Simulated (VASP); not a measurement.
# Zn (Im-3m) in VASP: further runs

Zn is run at these levels: PBEsol; tasks: single point, relaxation of cell and atoms.

Everything below comes from runs of VASP 6.6.1. Logs are shortened: lines on timing, memory, paths and dates and some standing lists are left out, and cuts for length are marked.

### Step 1. The cell of the first run

The structure is cubic, space group Im-3m (No. 229). The conventional cell has a = 2.643 Å, b = 2.643 Å, c = 2.643 Å, α = 90.00°, β = 90.00°, γ = 90.00°. Within 3.0 Å of Zn (site symmetry m-3m) lie 14 Zn at 2.29 to 2.64 Å.

This isn't the form of Zn at room conditions, which is hcp.

### Step 2. Single point, PBEsol

File INCAR:

```
PREC = Accurate ; ENCUT = 500
EDIFF = 1E-6 ; ISMEAR = 0
SIGMA = 0.1 ; LREAL = False
LASPH = True ; NELM = 120
ALGO = Normal ; ISIF = 2
LWAVE = False ; LCHARG = True
GGA = PS ; LELF = True
LVHAR = True ; NBANDS = 12
GGA_COMPAT = False
```

File KPOINTS:

```
regular mesh
0
Gamma
  10 10 10
```

File POSCAR:

```
Zn
1.0
   -1.3214637150      1.3214637150      1.3214637150
    1.3214637150     -1.3214637150      1.3214637150
    1.3214637150      1.3214637150     -1.3214637150
Zn
1
Direct
    0.0000000000      0.0000000000      0.0000000000
```

Potentials or basis: VASP PAW PBE potentials, release 64 (Zn).

On the command line:

```sh
$ cat potpaw_PBE.64/Zn/POTCAR > POTCAR
$ mpirun -np 1 vasp_std > vasp.out
```

OUTCAR:

```text
PREC = Accurate
   ENCUT = 500
   EDIFF = 1E-6
   ISMEAR = 0
   LREAL = False
   LASPH = True
   NELM = 120
   ISIF = 2
   GGA = PS

 ion  position               nearest neighbor table
   1  0.000  0.000  0.000-

  LATTYP: Found a body centered cubic cell.
 ALAT       =     2.6429274300

  Lattice vectors:

 A1 = (  -1.3214637150,   1.3214637150,   1.3214637150)
 A2 = (   1.3214637150,  -1.3214637150,   1.3214637150)
 A3 = (   1.3214637150,   1.3214637150,  -1.3214637150)

Analysis of symmetry for initial positions (statically):
=====================================================================
 Subroutine PRICEL returns:
 Original cell was already a primitive cell.

 Routine SETGRP: Setting up the symmetry group for a
 body centered cubic supercell.

 Subroutine GETGRP returns: Found 48 space group operations
 (whereof 48 operations were pure point group operations)
 out of a pool of 48 trial point group operations.

The static configuration has the point symmetry O_h .

Analysis of symmetry for dynamics (positions and initial velocities):
=====================================================================
 Subroutine PRICEL returns:
 Original cell was already a primitive cell.

 Routine SETGRP: Setting up the symmetry group for a
 body centered cubic supercell.

 Subroutine GETGRP returns: Found 48 space group operations
 (whereof 48 operations were pure point group operations)
 out of a pool of 48 trial point group operations.

The dynamic configuration has the point symmetry O_h .

 Subroutine INISYM returns: Found 48 space group operations
 (whereof 48 operations are pure point group operations),
 and found     1 'primitive' translations

----------------------------------------------------------------------------------------

                                     Primitive cell

  volume of cell :       9.2305

  direct lattice vectors                    reciprocal lattice vectors
    -1.321463715  1.321463715  1.321463715     0.000000000  0.378368316  0.378368316
     1.321463715 -1.321463715  1.321463715     0.378368316  0.000000000  0.378368316
     1.321463715  1.321463715 -1.321463715     0.378368316  0.378368316  0.000000000

  length of vectors
     2.288842295  2.288842295  2.288842295     0.535093604  0.535093604  0.535093604

  position of ions in fractional coordinates (direct lattice)
     0.000000000  0.000000000  0.000000000

  ion indices of the primitive-cell ions
   primitive index   ion index
                 1           1

----------------------------------------------------------------------------------------

 KPOINTS: regular mesh

Automatic generation of k-mesh.
 Grid dimensions read from file:
 generate k-points for:   10   10   10

 Generating k-lattice:

  Cartesian coordinates                     Fractional coordinates (reciprocal lattice)
     0.000000000  0.037836832  0.037836832     0.100000000  0.000000000  0.000000000
     0.037836832  0.000000000  0.037836832     0.000000000  0.100000000  0.000000000
     0.037836832  0.037836832  0.000000000     0.000000000  0.000000000  0.100000000

  Length of vectors
     0.053509360  0.053509360  0.053509360

  Shift w.r.t. Gamma in fractional coordinates (k-lattice)
     0.000000000  0.000000000  0.000000000

 Subroutine IBZKPT returns following result:
 ===========================================

 Found     47 irreducible k-points:

 Following reciprocal coordinates:
            Coordinates               Weight
  0.000000  0.000000  0.000000      1.000000
  0.100000  0.000000  0.000000     12.000000
  0.200000  0.000000  0.000000     12.000000
  0.300000  0.000000  0.000000     12.000000
  0.400000  0.000000  0.000000     12.000000
  0.500000  0.000000  0.000000      6.000000
[... 16 lines left out ...]
  0.300000  0.300000  0.100000      8.000000
 -0.300000  0.300000  0.100000     24.000000
 [... further k-points ...]
   k-points           NKPTS =     47   k-points in BZ     NKDIM =     47   number of bands    NBANDS=     12
   number of dos      NEDOS =    301   number of ions     NIONS =      1
   total plane-waves  NPLWV =   5832
   dimension x,y,z NGX =    18 NGY =   18 NGZ =   18
   dimension x,y,z NGXF=    36 NGYF=   36 NGZF=   36
   ions per type =               1
   NGX,Y,Z   is equivalent  to a cutoff of  13.07, 13.07, 13.07 a.u.
   NGXF,Y,Z  is equivalent  to a cutoff of  26.15, 26.15, 26.15 a.u.
 SYSTEM =  unknown system
   PREC   = accura    normal or accurate (medium, high low for compatibility)
   ISTART =      0    job   : 0-new  1-cont  2-samecut
   ICHARG =      2    charge: 1-file 2-atom 10-const
   ISPIN  =      1    spin polarized calculation?
   LNONCOLLINEAR =      F non collinear calculations
   LSORBIT =      F    spin-orbit coupling
   LASPH  =      T    aspherical Exc in radial PAW
   ENCUT  =  500.0 eV  36.75 Ry    6.06 a.u.   4.17  4.17  4.17*2*pi/ulx,y,z
   NELM   =    120;   NELMIN=  2; NELMDL= -5     # of ELM steps
   EDIFF  = 0.1E-05   stopping-criterion for ELM
   LREAL  =      F    real-space projection
   EDIFFG = 0.1E-04   stopping-criterion for IOM
   NSW    =      0    number of steps for IOM
   IBRION =     -1    ionic relax: 0-MD 1-quasi-New 2-CG
   NFREE  =      0    steps in history (QN), initial steepest desc. (CG)
   ISIF   =      2    stress and relaxation
   ISYM   =      2    0-nonsym 1-usesym 2-fastsym
   POTIM  = 0.5000    time-step for ionic-motion
   TEBEG  =    0.0;   TEEND  =   0.0 temperature during run
   PSTRESS=    0.0 pullay stress
   NELECT =      12.0000    total number of electrons
   NUPDOWN=      -1.0000    fix difference up-down
   EMIN   =  10.00;   EMAX   =-10.00  energy-range for DOS
   EFERMI =   0.00;   METHOD = LEGACY
   ISMEAR =     0;   SIGMA  =   0.10  broadening in eV -4-tet -1-fermi 0-gaus
   EFERMI_NEDOS =   21; number of points for ismear=-14 and -15
   IALGO  =     38    algorithm
   IMIX   =      4    mixing-type and parameters
     AMIX     =   0.40;   BMIX     =  1.00
     AMIX_MAG =   1.60;   BMIX_MAG =  1.00
  volume/ion in A,a.u.               =       9.23        62.29
  Fermi-wavevector in a.u.,A,eV,Ry     =   1.786734  3.376438 43.435510  3.192420
  Thomas-Fermi vector in A             =   2.850256
   LORBIT       =      0    0 simple, 1 ext, 2 COOP (PROOUT), +10 PAW based schemes
   GGA     = PS    functional components
   LHFCALC =     F    Hartree Fock is set to
   AEXX    =    0.0000 exact exchange contribution
   IVDW    =     0    specifies the selected vdW correction
   LEPSILON=     F    determine dielectric tensor
   LRPA    =     F    only Hartree local field effects (RPA)
 non-spin polarized calculation
 Gauss-broadening in eV      SIGMA  =   0.10
  energy-cutoff  :      500.00
  volume of cell :        9.23
 maximum number of plane-waves:       243
 NGX is ok and might be reduce to    18

 number of electron      12.0000012 magnetization

 Free energy of the ion-electron system (eV)
  ---------------------------------------------------
  ext. energy  EPLUGINS =         0.00000000
  ---------------------------------------------------
  free energy    TOTEN  =        -0.29849336 eV

  energy without entropy =       -0.29688607  energy(sigma->0) =       -0.29768971

 E-fermi :   8.5335     XC(G=0): -14.6282

 val. band max:        8.4544640104   @ k =   0.4000   0.1000   0.1000
 cond. band min:       8.6172787873   @ k =   0.4000   0.2000   0.0000
 fundamental gap:      0.1628147769
 Fermi energy:         8.5334723148

 k-point     1 :       0.0000    0.0000    0.0000
  band No.  band energies     occupation
      1      -7.7388      2.00000
      2      -2.1849      2.00000
      3      -2.1849      2.00000
      4      -2.1849      2.00000
      5      -0.9880      2.00000
      6      -0.9880      2.00000
      7      33.2719      0.00000
      8      33.2719      0.00000
      9      33.2719      0.00000
     10      37.3636      0.00000
     11      37.3636      0.00000
     12      37.4460      0.00000

 k-point     2 :       0.1000    0.0000    0.0000
  band No.  band energies     occupation
      1      -7.2876      2.00000
      2      -2.2632      2.00000
      3      -2.1825      2.00000
      4      -2.0118      2.00000
      5      -1.0592      2.00000
      6      -0.9818      2.00000
      7      28.7835      0.00000
      8      31.6971      0.00000
      9      32.1106      0.00000
     10      33.5907      0.00000
     11      34.7840      0.00000
     12      35.7112      0.00000

 k-point     3 :       0.2000    0.0000    0.0000
  band No.  band energies     occupation
      1      -6.0275      2.00000
      2      -2.4657      2.00000
      3      -2.1678      2.00000
      4      -1.5410      2.00000
      5      -1.1600      2.00000
      6      -0.9610      2.00000
      7      22.2856      0.00000
      8      28.6639      0.00000
      9      29.8307      0.00000
     10      30.4270      0.00000
     11      33.3535      0.00000
     12      37.0783      0.00000
[... 286 lines left out ...]
 k-point    23 :       0.3000    0.3000    0.1000
  band No.  band energies     occupation
      1      -3.1635      2.00000
      2      -2.5077      2.00000
      3      -2.5077      2.00000
      4      -0.8762      2.00000
      5      -0.8762      2.00000
      6       8.7669      0.00096
      7       8.7669      0.00096
      8      11.2372      0.00000
      9      18.0483      0.00000
     10      41.2445      0.00000
     11      41.2445      0.00000
     12      47.4540      0.00000

 k-point    24 :      -0.3000    0.3000    0.1000
  band No.  band energies     occupation
      1      -4.2300      2.00000
      2      -2.5270      2.00000
      3      -1.9972      2.00000
      4      -1.3234      2.00000
      5      -0.9514      2.00000
      6      -0.4136      2.00000
      7      16.5701      0.00000
      8      23.8639      0.00000
      9      25.0000      0.00000
     10      32.1972      0.00000
     11      32.8180      0.00000
     12      36.2887      0.00000

 [... further k-points ...]

------------------------ aborting loop because EDIFF is reached ----------------------------------------

  FORCE on cell =-STRESS in cart. coord.  units (eV):
  Direction    XX          YY          ZZ          XY          YZ          ZX
  --------------------------------------------------------------------------------------
  -------------------------------------------------------------------------------------
  Total        6.5866297      6.5866297      6.5866297      0.0000000      0.0000000      0.0000000
  in kB     1143.2681655   1143.2681655   1143.2681655      0.0000000      0.0000000      0.0000000
  external PRESSURE =    1143.2681655 kB  Pullay stress =       0.0000000 kB

 VOLUME and BASIS-vectors are now :
 -----------------------------------------------------------------------------
  energy-cutoff  :      500.00
  volume of cell :        9.23
      direct lattice vectors                 reciprocal lattice vectors
    -1.321463715  1.321463715  1.321463715     0.000000000  0.378368316  0.378368316
     1.321463715 -1.321463715  1.321463715     0.378368316  0.000000000  0.378368316
     1.321463715  1.321463715 -1.321463715     0.378368316  0.378368316  0.000000000

 POSITION                                       TOTAL-FORCE (eV/Angst)
 -----------------------------------------------------------------------------------
      0.00000      0.00000      0.00000        -0.000000     -0.000000     -0.000000
 -----------------------------------------------------------------------------------
    total drift:                                0.000000      0.000000      0.000000

  FREE ENERGIE OF THE ION-ELECTRON SYSTEM (eV)
  ---------------------------------------------------
  free  energy   TOTEN  =        -0.2984933581 eV

  energy  without entropy=       -0.2968860702  energy(sigma->0) =       -0.29768971
```

Run time: 10 s. Hardware: 1 thread of Intel Xeon 8481C, shared host; peak memory 0.12 GiB.

The run converged, but its numbers aren't listed here, since they failed a check.

Caveat: the cell stands under pressure; the PAW data sets were made with another functional, which shifts forces and pressure a little.

### Step 3. Single point, PBEsol

This run uses another cell than the first one, of 14.35 Å³/atom.

File INCAR:

```
PREC     = Accurate       # precision mode
ENCUT    = 500            # plane-wave cutoff, eV
EDIFF    = 1E-6           # SCF threshold, eV
ISMEAR   = 0              # smearing method
SIGMA    = 0.1            # smearing width, eV
LREAL    = False          # projectors in reciprocal space
LASPH    = True           # aspherical terms in the spheres
NELM     = 120            # most SCF steps
ALGO     = Normal         # electronic algorithm
ISIF     = 2              # what is computed and relaxed
LWAVE    = False          # write WAVECAR
LCHARG   = True           # write CHGCAR
GGA      = PS             # functional
LELF     = True           # ELF
LVHAR    = True         
NBANDS   = 12             # bands
GGA_COMPAT= False
```

File KPOINTS:

```
Automatic mesh
0
Gamma
  10 10 10
```

File POSCAR:

```
Zn
1.0
   -1.5308915591      1.5308915591      1.5308915591
    1.5308915591     -1.5308915591      1.5308915591
    1.5308915591      1.5308915591     -1.5308915591
Zn
1
Direct
    0.0000000000      0.0000000000      0.0000000000
```

Potentials or basis: VASP PAW PBE potentials, release 64 (Zn).

On the command line:

```sh
$ cat potpaw_PBE.64/Zn/POTCAR > POTCAR
$ mpirun -np 1 vasp_std > vasp.out
```

OUTCAR:

```text
PREC = Accurate
   ENCUT = 500
   EDIFF = 1E-6
   ISMEAR = 0
   LREAL = False
   LASPH = True
   NELM = 120
   ISIF = 2
   GGA = PS

 ion  position               nearest neighbor table
   1  0.000  0.000  0.000-

  LATTYP: Found a body centered cubic cell.
 ALAT       =     3.0617831182

  Lattice vectors:

 A1 = (  -1.5308915591,   1.5308915591,   1.5308915591)
 A2 = (   1.5308915591,  -1.5308915591,   1.5308915591)
 A3 = (   1.5308915591,   1.5308915591,  -1.5308915591)

Analysis of symmetry for initial positions (statically):
=====================================================================
 Subroutine PRICEL returns:
 Original cell was already a primitive cell.

 Routine SETGRP: Setting up the symmetry group for a
 body centered cubic supercell.

 Subroutine GETGRP returns: Found 48 space group operations
 (whereof 48 operations were pure point group operations)
 out of a pool of 48 trial point group operations.

The static configuration has the point symmetry O_h .

[... 166 lines left out ...]
  band No.  band energies     occupation
      1      -7.5020      2.00000
      2      -4.4737      2.00000
      3      -4.4737      2.00000
      4      -4.4737      2.00000
      5      -3.9019      2.00000
      6      -3.9019      2.00000
      7      23.6437      0.00000
      8      23.6437      0.00000
      9      23.6437      0.00000
     10      24.8385      0.00000
     11      24.8385      0.00000
     12      24.8385      0.00000
[... 331 lines left out ...]
 k-point    24 :      -0.3000    0.3000    0.1000
  band No.  band energies     occupation
      1      -5.1669      2.00000
      2      -4.6134      2.00000
      3      -4.2076      2.00000
      4      -4.0292      2.00000
      5      -3.8876      2.00000
      6      -3.2501      2.00000
      7       9.8764      0.00000
      8      15.2674      0.00000
      9      16.8435      0.00000
     10      21.8417      0.00000
     11      22.6046      0.00000
     12      24.8613      0.00000

 [... further k-points ...]

------------------------ aborting loop because EDIFF is reached ----------------------------------------

  FORCE on cell =-STRESS in cart. coord.  units (eV):
  Direction    XX          YY          ZZ          XY          YZ          ZX
  --------------------------------------------------------------------------------------
  -------------------------------------------------------------------------------------
  Total        0.0455837      0.0455837      0.0455837      0.0000000      0.0000000      0.0000000
  in kB        5.0889303      5.0889303      5.0889303      0.0000000      0.0000000      0.0000000
  external PRESSURE =       5.0889303 kB  Pullay stress =       0.0000000 kB

 VOLUME and BASIS-vectors are now :
 -----------------------------------------------------------------------------
  energy-cutoff  :      500.00
  volume of cell :       14.35
      direct lattice vectors                 reciprocal lattice vectors
    -1.530891559  1.530891559  1.530891559     0.000000000  0.326607066  0.326607066
     1.530891559 -1.530891559  1.530891559     0.326607066  0.000000000  0.326607066
     1.530891559  1.530891559 -1.530891559     0.326607066  0.326607066  0.000000000

 POSITION                                       TOTAL-FORCE (eV/Angst)
 -----------------------------------------------------------------------------------
      0.00000      0.00000      0.00000         0.000000      0.000000      0.000000
 -----------------------------------------------------------------------------------
    total drift:                                0.000000     -0.000000      0.000000

  FREE ENERGIE OF THE ION-ELECTRON SYSTEM (eV)
  ---------------------------------------------------
  free  energy   TOTEN  =        -1.5001156837 eV

  energy  without entropy=       -1.4978697421  energy(sigma->0) =       -1.49899271
```

Run time: 9.4 s. Hardware: 1 thread of Intel Xeon 8481C, shared host; peak memory 0.12 GiB.

What came out:

- Free energy: -1.5001 eV
- Pressure: 0.5 GPa
- Band gap on the k mesh: zero (bands 6 and 7 overlap by 5.15 eV)

Caveat: the PAW data sets were made with another functional, which shifts forces and pressure a little.

(Continued in part 2 of 2.)

The gap in the log of VASP goes by the Fermi energy; the results here count the filled bands.